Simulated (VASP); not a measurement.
# Bi2Se3 (R-3m) in VASP: further runs

Bi2Se3 is run at these levels: PBE, b88 exchange, pbe correlation; tasks: single point.

Everything below comes from runs of VASP 6.6.1. Logs are shortened: lines on timing, memory, paths and dates and some standing lists are left out, and cuts for length are marked.

### 1 The cell of the first run

Symmetry: R-3m, No. 166, trigonal system. Conventional cell: a = 4.195 Å, b = 4.195 Å, c = 30.932 Å, α = 90.00°, β = 90.00°, γ = 120.00°. Within 3.8 Å of Bi (site symmetry 3m) lie 6 Se at 2.88 to 3.11 Å. Within 3.8 Å of Se (site symmetry 3m) lie 3 Bi at 2.88 Å. Se (site symmetry -3m) has 6 Bi at 3.11 Å and 12 Se at 4.20 to 4.27 Å within 4.3 Å.

### 2 Single point, PBE

Input file INCAR:

```
SYSTEM = Bi2Se3
PREC = Accurate
ENCUT = 520
EDIFF = 1E-6
ISMEAR = -1
SIGMA = 0.05
LREAL = .FALSE.
LASPH = .TRUE.
NELM = 80
ALGO = Normal
ISIF = 2
LWAVE = .FALSE.
LCHARG = .FALSE.
GGA = PE
NBANDS = 32
```

Input file KPOINTS:

```
regular mesh
0
G
  8 8 8
  0 0 0
```

Input file POSCAR:

```
Bi2Se3
1.0
    2.0976921227      1.2111031117     10.3106405666
   -2.0976921227      1.2111031117     10.3106405666
    0.0000000000     -2.4222062234     10.3106405666
Bi Se
2 3
Direct
    0.6036837993      0.6036837993      0.6036837993
    0.3963162007      0.3963162007      0.3963162007
    0.7801860112      0.7801860112      0.7801860112
    0.2198139888      0.2198139888      0.2198139888
    0.0000000000      0.0000000000      0.0000000000
```

Potentials or basis: VASP PAW PBE potentials, release 64 (Bi_d, Se).

On the command line:

```sh
$ cat potpaw_PBE.64/Bi_d/POTCAR potpaw_PBE.64/Se/POTCAR > POTCAR
$ mpirun -np 1 vasp_std > vasp.out
```

OUTCAR:

```text
SYSTEM = Bi2Se3
   PREC = Accurate
   ENCUT = 520
   EDIFF = 1E-6
   ISMEAR = -1
   LREAL = .FALSE.
   LASPH = .TRUE.
   NELM = 80
   ISIF = 2
   GGA = PE

 ion  position               nearest neighbor table
   1  0.604  0.604  0.604-   4 2.88   4 2.88   4 2.88   5 3.11   5 3.11   5 3.11
   2  0.396  0.396  0.396-   3 2.88   3 2.88   3 2.88   5 3.11   5 3.11   5 3.11
   3  0.780  0.780  0.780-   2 2.88   2 2.88   2 2.88
   4  0.220  0.220  0.220-   1 2.88   1 2.88   1 2.88
   5  0.000  0.000  0.000-   1 3.11   2 3.11   1 3.11   1 3.11   2 3.11   2 3.11

  LATTYP: Found a trigonal (rhomboedric) cell.
 ALAT       =    10.5913356987
 COS(alpha) =     0.9215465542

  Lattice vectors:

 A1 = (   2.0976921227,   1.2111031117,  10.3106405666)
 A2 = (  -2.0976921227,   1.2111031117,  10.3106405666)
 A3 = (   0.0000000000,  -2.4222062234,  10.3106405666)

Analysis of symmetry for initial positions (statically):
=====================================================================
 Subroutine PRICEL returns:
 Original cell was already a primitive cell.

 Routine SETGRP: Setting up the symmetry group for a
 trigonal (rhombohedral) supercell.

 Subroutine GETGRP returns: Found 12 space group operations
 (whereof 12 operations were pure point group operations)
 out of a pool of 12 trial point group operations.

The static configuration has the point symmetry D_3d.

Analysis of symmetry for dynamics (positions and initial velocities):
=====================================================================
 Subroutine PRICEL returns:
 Original cell was already a primitive cell.

 Routine SETGRP: Setting up the symmetry group for a
 trigonal (rhombohedral) supercell.

 Subroutine GETGRP returns: Found 12 space group operations
 (whereof 12 operations were pure point group operations)
 out of a pool of 12 trial point group operations.

The dynamic configuration has the point symmetry D_3d.

 Subroutine INISYM returns: Found 12 space group operations
 (whereof 12 operations are pure point group operations),
 and found     1 'primitive' translations

----------------------------------------------------------------------------------------

                                     Primitive cell

  volume of cell :     157.1664

  direct lattice vectors                    reciprocal lattice vectors
     2.097692123  1.211103112 10.310640567     0.238357190  0.137615588  0.032329062
    -2.097692123  1.211103112 10.310640567    -0.238357190  0.137615588  0.032329062
     0.000000000 -2.422206223 10.310640567     0.000000000 -0.275231176  0.032329062

  length of vectors
    10.591335699 10.591335699 10.591335699     0.277123381  0.277123381  0.277123381

  position of ions in fractional coordinates (direct lattice)
     0.603683799  0.603683799  0.603683799
     0.396316201  0.396316201  0.396316201
     0.780186011  0.780186011  0.780186011
     0.219813989  0.219813989  0.219813989
     0.000000000  0.000000000  0.000000000

  ion indices of the primitive-cell ions
   primitive index   ion index
                 1           1
                 2           2
                 3           3
                 4           4
                 5           5

----------------------------------------------------------------------------------------

 KPOINTS: regular mesh

Automatic generation of k-mesh.
 Grid dimensions read from file:
 generate k-points for:    8    8    8

 Generating k-lattice:

  Cartesian coordinates                     Fractional coordinates (reciprocal lattice)
     0.029794649  0.017201948  0.004041133     0.125000000  0.000000000  0.000000000
    -0.029794649  0.017201948  0.004041133     0.000000000  0.125000000  0.000000000
     0.000000000 -0.034403897  0.004041133     0.000000000  0.000000000  0.125000000

  Length of vectors
     0.034640423  0.034640423  0.034640423

  Shift w.r.t. Gamma in fractional coordinates (k-lattice)
     0.000000000  0.000000000  0.000000000

 Subroutine IBZKPT returns following result:
 ===========================================

 Found     65 irreducible k-points:

 Following reciprocal coordinates:
            Coordinates               Weight
  0.000000  0.000000  0.000000      1.000000
  0.125000 -0.000000  0.000000      6.000000
  0.250000 -0.000000  0.000000      6.000000
  0.375000  0.000000  0.000000      6.000000
  0.500000 -0.000000  0.000000      3.000000
  0.125000  0.125000  0.000000      6.000000
[... 16 lines left out ...]
  0.250000  0.125000  0.125000      6.000000
  0.375000  0.125000  0.125000      6.000000
 [... further k-points ...]
   k-points           NKPTS =     65   k-points in BZ     NKDIM =     65   number of bands    NBANDS=     32
   number of dos      NEDOS =    301   number of ions     NIONS =      5
   total plane-waves  NPLWV = 512000
   dimension x,y,z NGX =    80 NGY =   80 NGZ =   80
   dimension x,y,z NGXF=   160 NGYF=  160 NGZF=  160
   ions per type =               2   3
   NGX,Y,Z   is equivalent  to a cutoff of  12.56, 12.56, 12.56 a.u.
   NGXF,Y,Z  is equivalent  to a cutoff of  25.11, 25.11, 25.11 a.u.
 SYSTEM =  Bi2Se3
   PREC   = accura    normal or accurate (medium, high low for compatibility)
   ISTART =      0    job   : 0-new  1-cont  2-samecut
   ICHARG =      2    charge: 1-file 2-atom 10-const
   ISPIN  =      1    spin polarized calculation?
   LNONCOLLINEAR =      F non collinear calculations
   LSORBIT =      F    spin-orbit coupling
   LASPH  =      T    aspherical Exc in radial PAW
   ENCUT  =  520.0 eV  38.22 Ry    6.18 a.u.  19.69 19.69 19.69*2*pi/ulx,y,z
   NELM   =     80;   NELMIN=  2; NELMDL= -5     # of ELM steps
   EDIFF  = 0.1E-05   stopping-criterion for ELM
   LREAL  =      F    real-space projection
   EDIFFG = 0.1E-04   stopping-criterion for IOM
   NSW    =      0    number of steps for IOM
   IBRION =     -1    ionic relax: 0-MD 1-quasi-New 2-CG
   NFREE  =      0    steps in history (QN), initial steepest desc. (CG)
   ISIF   =      2    stress and relaxation
   ISYM   =      2    0-nonsym 1-usesym 2-fastsym
   POTIM  = 0.5000    time-step for ionic-motion
   TEBEG  =    0.0;   TEEND  =   0.0 temperature during run
   PSTRESS=    0.0 pullay stress
   NELECT =      48.0000    total number of electrons
   NUPDOWN=      -1.0000    fix difference up-down
   EMIN   =  10.00;   EMAX   =-10.00  energy-range for DOS
   EFERMI =   0.00;   METHOD = LEGACY
   ISMEAR =    -1;   SIGMA  =   0.05  broadening in eV -4-tet -1-fermi 0-gaus
   EFERMI_NEDOS =   21; number of points for ismear=-14 and -15
   IALGO  =     38    algorithm
   IMIX   =      4    mixing-type and parameters
     AMIX     =   0.40;   BMIX     =  1.00
     AMIX_MAG =   1.60;   BMIX_MAG =  1.00
  volume/ion in A,a.u.               =      31.43       212.12
  Fermi-wavevector in a.u.,A,eV,Ry     =   1.102475  2.083375 16.537209  1.215451
  Thomas-Fermi vector in A             =   2.238918
   LORBIT       =      0    0 simple, 1 ext, 2 COOP (PROOUT), +10 PAW based schemes
   GGA     = PE    functional components
   LHFCALC =     F    Hartree Fock is set to
   AEXX    =    0.0000 exact exchange contribution
   IVDW    =     0    specifies the selected vdW correction
   LEPSILON=     F    determine dielectric tensor
   LRPA    =     F    only Hartree local field effects (RPA)
 non-spin polarized calculation
  energy-cutoff  :      520.00
  volume of cell :      157.17
 maximum number of plane-waves:      4257
   NGX = 39   NGY = 39   NGZ = 39

 number of electron      47.9999999 magnetization

 Free energy of the ion-electron system (eV)
  ---------------------------------------------------
  ext. energy  EPLUGINS =         0.00000000
  ---------------------------------------------------
  free energy    TOTEN  =       -20.23637129 eV

  energy without entropy =      -20.23633535  energy(sigma->0) =      -20.23635332

 E-fermi :   3.8559     XC(G=0):  -8.9369

 val. band max:        3.4946936712   @ k =   0.0000   0.0000   0.0000
 cond. band min:       4.1312925034   @ k =   0.0000   0.0000   0.0000
 fundamental gap:      0.6365988322
 Fermi energy:         3.8559381662

 k-point     1 :       0.0000    0.0000    0.0000
  band No.  band energies     occupation
      1     -19.2114      2.00000
      2     -19.2114      2.00000
      3     -19.2101      2.00000
      4     -19.2101      2.00000
      5     -19.2074      2.00000
      6     -19.2054      2.00000
[... 24 lines left out ...]
     31       9.8340      0.00000
     32      10.3257      0.00000

 k-point     2 :       0.1250   -0.0000    0.0000
  band No.  band energies     occupation
      1     -19.2130      2.00000
      2     -19.2115      2.00000
      3     -19.2081      2.00000
      4     -19.2068      2.00000
      5     -19.2054      2.00000
      6     -19.2034      2.00000
[... 24 lines left out ...]
     31       9.5974      0.00000
     32      10.1416      0.00000

 k-point     3 :       0.2500   -0.0000    0.0000
  band No.  band energies     occupation
      1     -19.2182      2.00000
      2     -19.2157      2.00000
      3     -19.2042      2.00000
      4     -19.2014      2.00000
      5     -19.2003      2.00000
      6     -19.1999      2.00000
[... 24 lines left out ...]
     31       8.6981      0.00000
     32      10.2298      0.00000

 k-point     4 :       0.3750    0.0000    0.0000
  band No.  band energies     occupation
      1     -19.2243      2.00000
      2     -19.2208      2.00000
      3     -19.2076      2.00000
      4     -19.2033      2.00000
      5     -19.2008      2.00000
      6     -19.1971      2.00000
[... 24 lines left out ...]
     31       8.2558      0.00000
     32      10.4621      0.00000

 k-point     5 :       0.5000   -0.0000    0.0000
  band No.  band energies     occupation
      1     -19.2270      2.00000
      2     -19.2230      2.00000
      3     -19.2089      2.00000
      4     -19.2046      2.00000
      5     -19.2012      2.00000
      6     -19.1970      2.00000
[... 584 lines left out ...]
     31       8.7799      0.00000
     32      10.4378      0.00000

 k-point    22 :       0.1250    0.1250    0.1250
  band No.  band energies     occupation
      1     -19.2114      2.00000
      2     -19.2114      2.00000
      3     -19.2101      2.00000
      4     -19.2101      2.00000
      5     -19.2074      2.00000
      6     -19.2054      2.00000
[... 24 lines left out ...]
     31       9.8464      0.00000
     32      10.3202      0.00000

 k-point    23 :       0.2500    0.1250    0.1250
  band No.  band energies     occupation
      1     -19.2130      2.00000
      2     -19.2115      2.00000
      3     -19.2081      2.00000
      4     -19.2068      2.00000
      5     -19.2053      2.00000
      6     -19.2034      2.00000
[... 24 lines left out ...]
     31       9.5653      0.00000
     32      10.2232      0.00000

 k-point    24 :       0.3750    0.1250    0.1250
  band No.  band energies     occupation
      1     -19.2182      2.00000
      2     -19.2158      2.00000
      3     -19.2042      2.00000
      4     -19.2014      2.00000
      5     -19.2003      2.00000
      6     -19.1999      2.00000
[... 24 lines left out ...]
     31       8.7072      0.00000
     32      10.3314      0.00000

 [... further k-points ...]

------------------------ aborting loop because EDIFF is reached ----------------------------------------

  FORCE on cell =-STRESS in cart. coord.  units (eV):
  Direction    XX          YY          ZZ          XY          YZ          ZX
  --------------------------------------------------------------------------------------
  -------------------------------------------------------------------------------------
  Total       -0.0994085     -0.0994085     -0.0118870      0.0000000     -0.0000000      0.0000000
  in kB       -1.0133846     -1.0133846     -0.1211777      0.0000000     -0.0000000      0.0000000
  external PRESSURE =      -0.7159823 kB  Pullay stress =       0.0000000 kB

 VOLUME and BASIS-vectors are now :
 -----------------------------------------------------------------------------
  energy-cutoff  :      520.00
  volume of cell :      157.17
      direct lattice vectors                 reciprocal lattice vectors
     2.097692123  1.211103112 10.310640567     0.238357190  0.137615588  0.032329062
    -2.097692123  1.211103112 10.310640567    -0.238357190  0.137615588  0.032329062
     0.000000000 -2.422206223 10.310640567     0.000000000 -0.275231176  0.032329062

 POSITION                                       TOTAL-FORCE (eV/Angst)
 -----------------------------------------------------------------------------------
      0.00000      0.00000     18.67310         0.000000      0.000000     -0.005274
      0.00000      0.00000     12.25882         0.000000      0.000000      0.005274
      0.00000      0.00000     24.13265         0.000000      0.000000     -0.009908
      0.00000      0.00000      6.79927         0.000000     -0.000000      0.009908
      0.00000      0.00000      0.00000         0.000000      0.000000      0.000000
 -----------------------------------------------------------------------------------
    total drift:                                0.000000      0.000000      0.000000

  FREE ENERGIE OF THE ION-ELECTRON SYSTEM (eV)
  ---------------------------------------------------
  free  energy   TOTEN  =       -20.2363712906 eV

  energy  without entropy=      -20.2363353548  energy(sigma->0) =      -20.23635332
```

Wall time 23 min (1 thread of AMD EPYC 7R13 (Zen 3), shared host); peak memory 1 GiB.

Results:

| Quantity | Value |
| --- | --- |
| Free energy | -20.2364 eV |
| Pressure | -0.1 GPa |
| Largest force | 0.010 eV/Å |
| Band gap on the k mesh | 0.64 eV |

Forces in eV/Å, atoms in the order of the input:
```
Bi   0.000  0.000 -0.005
Bi   0.000  0.000  0.005
Se   0.000  0.000 -0.010
Se   0.000  0.000  0.010
Se   0.000  0.000  0.000
```

Stress tensor (GPa, compression positive):
```
-0.10  0.00  0.00
 0.00 -0.10  0.00
 0.00  0.00 -0.01
```

Caveat: spin-orbit coupling is left out, which moves the levels of the heavy elements. A k mesh can miss the band edges.

### 3 Single point, PBE

This run uses another cell than the first one, of 31.62 Å³/atom.

Input file INCAR:

```
PREC = Accurate
ENCUT = 520
EDIFF = 1E-6
ISMEAR = -1
SIGMA = 0.05
LREAL = False
LASPH = True
NELM = 60
ALGO = Normal
ISIF = 2
LWAVE = False
LCHARG = True
GGA = PE
LELF = True
LVHAR = True
NBANDS = 32
```

Input file KPOINTS:

```
regular mesh
0
Gamma
  8 8 8
```

Input file POSCAR:

```
Bi2Se3
1.0
    2.0953003067      1.2097221961     10.3965163269
   -2.0953003067      1.2097221961     10.3965163269
    0.0000000000     -2.4194443922     10.3965163269
Bi Se
2 3
Direct
    0.6041506900      0.6041506900      0.6041506900
    0.3958493100      0.3958493100      0.3958493100
    0.7792809199      0.7792809199      0.7792809199
    0.2207190801      0.2207190801      0.2207190801
    0.0000000000      0.0000000000      0.0000000000
```

Potentials or basis: VASP PAW PBE potentials, release 64 (Bi_d, Se).

On the command line:

```sh
$ cat potpaw_PBE.64/Bi_d/POTCAR potpaw_PBE.64/Se/POTCAR > POTCAR
$ mpirun -np 1 vasp_std > vasp.out
```

OUTCAR:

```text
PREC = Accurate
   ENCUT = 520
   EDIFF = 1E-6
   ISMEAR = -1
   LREAL = False
   LASPH = True
   NELM = 60
   ISIF = 2
   GGA = PE

 ion  position               nearest neighbor table
   1  0.604  0.604  0.604-   4 2.88   4 2.88   4 2.88   5 3.11   5 3.11   5 3.11
   2  0.396  0.396  0.396-   3 2.88   3 2.88   3 2.88   5 3.11   5 3.11   5 3.11
   3  0.779  0.779  0.779-   2 2.88   2 2.88   2 2.88
   4  0.221  0.221  0.221-   1 2.88   1 2.88   1 2.88
   5  0.000  0.000  0.000-   1 3.11   2 3.11   1 3.11   1 3.11   2 3.11   2 3.11

[... 1042 lines left out ...]
  --------------------------------------------------------------------------------------
  -------------------------------------------------------------------------------------
  Total        0.0083984      0.0083984      0.0336031      0.0000000      0.0000000      0.0000000
  in kB        0.0851013      0.0851013      0.3405013      0.0000000      0.0000000      0.0000000
  external PRESSURE =       0.1702346 kB  Pullay stress =       0.0000000 kB

 VOLUME and BASIS-vectors are now :
 -----------------------------------------------------------------------------
  energy-cutoff  :      520.00
  volume of cell :      158.11
      direct lattice vectors                 reciprocal lattice vectors
     2.095300307  1.209722196 10.396516327     0.238629278  0.137772678  0.032062022
    -2.095300307  1.209722196 10.396516327    -0.238629278  0.137772678  0.032062022
     0.000000000 -2.419444392 10.396516327     0.000000000 -0.275545356  0.032062022

 POSITION                                       TOTAL-FORCE (eV/Angst)
 -----------------------------------------------------------------------------------
      0.00000      0.00000     18.84319         0.000000     -0.000000      0.007833
      0.00000      0.00000     12.34636         0.000000     -0.000000     -0.007833
      0.00000      0.00000     24.30542         0.000000     -0.000000      0.009641
      0.00000      0.00000      6.88413         0.000000      0.000000     -0.009641
      0.00000      0.00000      0.00000        -0.000000     -0.000000     -0.000000
 -----------------------------------------------------------------------------------
    total drift:                               -0.000000     -0.000000      0.000000

  FREE ENERGIE OF THE ION-ELECTRON SYSTEM (eV)
  ---------------------------------------------------
  free  energy   TOTEN  =       -20.2368335607 eV

  energy  without entropy=      -20.2368035110  energy(sigma->0) =      -20.23681854
```

stdout:

```text
POSCAR found type information on POSCAR BiSe
 POSCAR found :  2 types and       5 ions
 scaLAPACK will be used
 LDA part: xc-table for (Slater+PW92), standard interpolation
 POSCAR, INCAR and KPOINTS ok, starting setup
 FFT: planning ... GRIDC
 FFT: planning ... GRID_SOFT
 FFT: planning ... GRID
 WAVECAR not read
 entering main loop
```

Run time: 27 min. Hardware: 1 thread of AMD EPYC 7R13 (Zen 3), shared host; peak memory 1 GiB.

What came out:

```
Free energy            : -20.2368 eV
Pressure               : 0.0 GPa
Largest force          : 0.010 eV/Å
Band gap on the k mesh : 0.69 eV
```

Forces on the atoms (eV/Å):
```
Bi   0.000  0.000  0.008
Bi   0.000  0.000 -0.008
Se   0.000  0.000  0.010
Se   0.000  0.000 -0.010
Se   0.000  0.000  0.000
```

Caveat: spin-orbit coupling is left out, which moves the levels of the heavy elements. A k mesh can miss the band edges.

(Part 1 of 2 ends here.)
